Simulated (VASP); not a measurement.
# CaO (Fm-3m) in VASP: further runs, part 2 of 2

VASP 6.6.1.

## Step 3: Single point, r2SCAN

POSCAR

```
CaO
1.0
    0.0000000000      2.3975501188      2.3975501188
    2.3975501188      0.0000000000      2.3975501188
    2.3975501188      2.3975501188      0.0000000000
Ca O
1 1
Direct
    0.0000000000      0.0000000000      0.0000000000
    0.5000000000      0.5000000000      0.5000000000
```

INCAR.step1

```
PREC = Accurate
ENCUT = 660
ISMEAR = 0
SIGMA = 0.01
LREAL = F
LASPH = T
NELM = 120
NBANDS = 15
GGA = PE
ALGO = Normal
EDIFF = 1E-5
LWAVE = T
LCHARG = F
GGA_COMPAT = F
```

INCAR.step2

```
PREC = Accurate
ENCUT = 660
EDIFF = 1E-6
ISMEAR = 0
SIGMA = 0.01
LREAL = F
LASPH = T
NELM = 120
ALGO = Normal
ISIF = 2
LWAVE = F
LCHARG = F
METAGGA = R2SCAN
LMIXTAU = T
NBANDS = 15
ISTART = 1
GGA_COMPAT = F
```

KPOINTS

```
Automatic mesh
0
Gamma
  2 2 2
```

Potentials or basis: VASP PAW PBE potentials, release 64 (Ca_sv, O).

On the command line:

```sh
cat potpaw_PBE.64/Ca_sv/POTCAR potpaw_PBE.64/O/POTCAR > POTCAR
cp INCAR.step1 INCAR
mpirun -np 1 vasp_std > vasp.out
cp INCAR.step2 INCAR
mpirun -np 1 vasp_std > vasp.out
```

It took 18 s on 1 thread of Intel Xeon 8481C, shared host; peak memory 0.16 GiB.

It converged, with:

- Free energy: -19.1650 eV
- Pressure: 2.5 GPa
- Band gap on the k mesh: 3.93 eV (least direct gap 4.31 eV)

Levels at points of the mesh, in eV from the valence-band top:
```
           k point  band 6  band 7  band 8  band 9  band 10  band 11
(0.00, 0.00, 0.00)    0.00    0.00    0.00    5.30     6.59     6.59
(0.50, 0.00, 0.00)   -2.71   -1.26   -1.26    7.54     8.81     8.81
(0.50, 0.50, 0.00)   -1.35   -0.39   -0.39    3.93     8.56     9.37
```

Caveat: the k points lie up to 1.13 Å⁻¹ apart; the PAW data sets were made with another functional, which shifts forces and pressure a little.

## Step 4: Single point, r2SCAN

POSCAR is that of step 3.

INCAR.step1

```
ALGO = Normal ; EDIFF = 1E-5
ENCUT = 660 ; GGA = PE
GGA_COMPAT = False ; ISMEAR = 1
LASPH = True ; LCHARG = False
LREAL = False ; LWAVE = True
NBANDS = 15 ; NELM = 120
PREC = Accurate ; SIGMA = 0.2
```

INCAR.step2

```
ALGO = Normal ; EDIFF = 1E-6
ENCUT = 660 ; GGA_COMPAT = False
ISIF = 2 ; ISMEAR = 1
ISTART = 1 ; LASPH = True
LCHARG = True ; LELF = True
LMIXTAU = True ; LREAL = False
LVHAR = True ; LWAVE = False
METAGGA = R2SCAN ; NBANDS = 15
NELM = 120 ; PREC = Accurate
SIGMA = 0.2
```

KPOINTS

```
k-points
0
Gamma
  6 6 6
```

On the command line:

```sh
cat potpaw_PBE.64/Ca_sv/POTCAR potpaw_PBE.64/O/POTCAR > POTCAR
cp INCAR.step1 INCAR
mpirun -np 1 vasp_std > vasp.out
cp INCAR.step2 INCAR
mpirun -np 1 vasp_std > vasp.out
```

Wall time 60 s (1 thread of Intel Xeon 8481C, shared host); peak memory 0.17 GiB.

The run converged. Its results:

```
Free energy            : -19.4581 eV
Pressure               : 0.9 GPa
Band gap on the k mesh : 4.19 eV (least direct gap 4.56 eV)
```

Levels at points of the mesh, in eV from the valence-band top:
```
           k point  band 4  band 5  band 6  band 7  band 8  band 9  band 10  band 11  band 12  band 13
(0.00, 0.00, 0.00)  -18.91  -16.49    0.00    0.00    0.00    5.49     6.87     6.87     6.87     8.48
(0.50, 0.00, 0.00)  -18.96  -15.18   -2.62   -1.21   -1.21    7.73     9.09     9.09     9.27    11.26
(0.50, 0.50, 0.00)  -19.14  -16.27   -1.29   -0.37   -0.37    4.19     8.82     9.67    10.29    10.29
```

Caveat: the PAW data sets were made with another functional, which shifts forces and pressure a little.

## Step 5: Single point, r2SCAN

POSCAR is that of step 4.

INCAR.step1

```
PREC     = Accurate       # precision mode
ENCUT    = 660            # plane-wave cutoff, eV
ISMEAR   = 1              # smearing method
SIGMA    = 0.05           # smearing width, eV
LREAL    = False          # projectors in reciprocal space
LASPH    = True           # aspherical terms in the spheres
NELM     = 120            # most SCF steps
NBANDS   = 15             # bands
GGA      = PE             # functional
ALGO     = Normal         # electronic algorithm
EDIFF    = 1E-5           # SCF threshold, eV
LWAVE    = True           # write WAVECAR
LCHARG   = False          # write CHGCAR
GGA_COMPAT= False
```

INCAR.step2

```
PREC     = Accurate       # precision mode
ENCUT    = 660            # plane-wave cutoff, eV
EDIFF    = 1E-6           # SCF threshold, eV
ISMEAR   = 1              # smearing method
SIGMA    = 0.05           # smearing width, eV
LREAL    = False          # projectors in reciprocal space
LASPH    = True           # aspherical terms in the spheres
NELM     = 120            # most SCF steps
ALGO     = Normal         # electronic algorithm
ISIF     = 2              # what is computed and relaxed
LWAVE    = False          # write WAVECAR
LCHARG   = False          # write CHGCAR
METAGGA  = R2SCAN         # meta-GGA
LMIXTAU  = True         
NBANDS   = 15             # bands
ISTART   = 1            
GGA_COMPAT= False
```

KPOINTS

```
Automatic mesh
0
Gamma
  6 6 6
```

On the command line:

```sh
cat potpaw_PBE.64/Ca_sv/POTCAR potpaw_PBE.64/O/POTCAR > POTCAR
cp INCAR.step1 INCAR
mpirun -np 1 vasp_std > vasp.out
cp INCAR.step2 INCAR
mpirun -np 1 vasp_std > vasp.out
```

Wall time 52 s (1 thread of Intel Xeon (Emerald Rapids), shared host); peak memory 0.17 GiB.

The run converged. Its results:

| Item | Value |
| --- | --- |
| Free energy | -19.4585 eV |
| Pressure | 0.9 GPa |
| Band gap on the k mesh | 4.19 eV (least direct gap 4.56 eV) |

Levels at points of the mesh, in eV from the valence-band top:
```tsv
k point	band 5	band 6	band 7	band 8	band 9	band 10	band 11	band 12
(0.00, 0.00, 0.00)	-16.49	0.00	0.00	0.00	5.49	6.87	6.87	6.87
(0.50, 0.00, 0.00)	-15.18	-2.62	-1.21	-1.21	7.73	9.09	9.09	9.27
(0.50, 0.50, 0.00)	-16.27	-1.29	-0.37	-0.37	4.19	8.82	9.67	10.29
```

Caveat: the PAW data sets were made with another functional, which shifts forces and pressure a little. A k mesh can miss the band edges.

## Step 6: Single point, r2SCAN

POSCAR is that of step 5.

INCAR.step1

```
PREC = Accurate ; ENCUT = 660
ISMEAR = 0 ; SIGMA = 0.01
LREAL = F ; LASPH = T
NELM = 120 ; NBANDS = 15
ISYM = 0 ; GGA = PE
ALGO = Normal ; EDIFF = 1E-5
LWAVE = T ; LCHARG = F
GGA_COMPAT = F
```

INCAR.step2

```
PREC = Accurate ; ENCUT = 660
EDIFF = 1E-6 ; ISMEAR = 0
SIGMA = 0.01 ; LREAL = F
LASPH = T ; NELM = 120
ALGO = Normal ; ISIF = 2
LWAVE = F ; LCHARG = F
METAGGA = R2SCAN ; LMIXTAU = T
NBANDS = 15 ; ISYM = 0
ISTART = 1 ; GGA_COMPAT = F
```

KPOINTS

```
regular mesh
0
Gamma
  6 6 6
```

Potentials or basis: VASP PAW PBE potentials, release 64 (Ca_sv, O).

On the command line:

```sh
cat potpaw_PBE.64/Ca_sv/POTCAR potpaw_PBE.64/O/POTCAR > POTCAR
cp INCAR.step1 INCAR
mpirun -np 1 vasp_std > vasp.out
cp INCAR.step2 INCAR
mpirun -np 1 vasp_std > vasp.out
```

OUTCAR:

```text
PREC = Accurate
   ENCUT = 660
   EDIFF = 1E-6
   ISMEAR = 0
   LREAL = F
   LASPH = T
   NELM = 120
   ISIF = 2
   METAGGA = R2SCAN
   ISYM = 0
   ISTART = 1

 ion  position               nearest neighbor table
   1  0.000  0.000  0.000-   2 2.40   2 2.40   2 2.40   2 2.40   2 2.40   2 2.40
   2  0.500  0.500  0.500-   1 2.40   1 2.40   1 2.40   1 2.40   1 2.40   1 2.40

IMPORTANT INFORMATION: All symmetrisations will be switched off!
NOSYMM: (Re-)initialisation of all symmetry stuff for point group C_1.

----------------------------------------------------------------------------------------

                                     Primitive cell

  volume of cell :      27.5634

  direct lattice vectors                    reciprocal lattice vectors
     0.000000000  2.397550119  2.397550119    -0.208546214  0.208546214  0.208546214
     2.397550119  0.000000000  2.397550119     0.208546214 -0.208546214  0.208546214
     2.397550119  2.397550119  0.000000000     0.208546214  0.208546214 -0.208546214

  length of vectors
     3.390647894  3.390647894  3.390647894     0.361212638  0.361212638  0.361212638

  position of ions in fractional coordinates (direct lattice)
[... 143 lines left out ...]
      8       2.0523      2.00000
      9       7.5410      0.00000
     10       8.9250      0.00000
     11       8.9250      0.00000
     12       8.9250      0.00000
     13      10.5325      0.00000
     14      10.5325      0.00000
[... 401 lines left out ...]
      2     -17.6312      2.00000
      3     -16.9594      2.00000
      4     -16.9547      2.00000
      5     -13.6468      2.00000
      6       0.2414      2.00000
      7       1.3371      2.00000
      8       1.5040      2.00000
      9       7.9543      0.00000
     10      10.0226      0.00000
     11      10.7974      0.00000
     12      10.9032      0.00000
     13      11.6196      0.00000
     14      13.0330      0.00000
     15      19.1466      0.00000

 [... further k-points ...]

------------------------ aborting loop because EDIFF is reached ----------------------------------------

  FORCE on cell =-STRESS in cart. coord.  units (eV):
  Direction    XX          YY          ZZ          XY          YZ          ZX
  --------------------------------------------------------------------------------------
  -------------------------------------------------------------------------------------
  Total        0.1509847      0.1509847      0.1509854      0.0000087      0.0000083      0.0000083
  in kB        8.7762786      8.7762800      8.7763176      0.0005034      0.0004819      0.0004813
  external PRESSURE =       8.7762921 kB  Pullay stress =       0.0000000 kB

 VOLUME and BASIS-vectors are now :
 -----------------------------------------------------------------------------
  energy-cutoff  :      660.00
  volume of cell :       27.56
      direct lattice vectors                 reciprocal lattice vectors
     0.000000000  2.397550119  2.397550119    -0.208546214  0.208546214  0.208546214
     2.397550119  0.000000000  2.397550119     0.208546214 -0.208546214  0.208546214
     2.397550119  2.397550119  0.000000000     0.208546214  0.208546214 -0.208546214

 POSITION                                       TOTAL-FORCE (eV/Angst)
 -----------------------------------------------------------------------------------
      0.00000      0.00000      0.00000         0.000000     -0.000000     -0.000000
      2.39755      2.39755      2.39755        -0.000000      0.000000      0.000000
 -----------------------------------------------------------------------------------
    total drift:                                0.000000     -0.000000     -0.000000

  FREE ENERGIE OF THE ION-ELECTRON SYSTEM (eV)
  ---------------------------------------------------
  free  energy   TOTEN  =       -19.4585096988 eV

  energy  without entropy=      -19.4585096988  energy(sigma->0) =      -19.45850970
```

Wall time 6 min (1 thread of Intel Xeon 8481C, shared host); peak memory 0.21 GiB.

Results:

```
Free energy            : -19.4585 eV
Pressure               : 0.9 GPa
Band gap on the k mesh : 4.19 eV (least direct gap 4.56 eV)
```

Caveat: the PAW data sets were made with another functional, which shifts forces and pressure a little. A k mesh can miss the band edges.

## Step 7: Overview

| k mesh | smearing | gap on the mesh (eV) | pressure (GPa) |
| --- | --- | --- | --- |
| 6 × 6 × 6 | gaussian 0.001 eV | 4.19 | 0.9 |
| 2 × 2 × 2 | gaussian 0.01 eV | 3.93 | 2.5 |
| 6 × 6 × 6 | methfessel-paxton 0.2 eV | 4.19 | 0.9 |
| 6 × 6 × 6 | methfessel-paxton 0.05 eV | 4.19 | 0.9 |
| 6 × 6 × 6 | gaussian 0.01 eV | 4.19 | 0.9 |

Alike in all rows: task single point; level r2SCAN; potentials or basis VASP PAW PBE potentials, release 64 (Ca_sv, O); no spin polarisation; cell as given; cutoff (eV) 660.

Caveats: some runs use coarse meshes; the PAW data sets were made with another functional, which shifts forces and pressure a little.

Absolute energies hang on the potentials; compare differences alone.
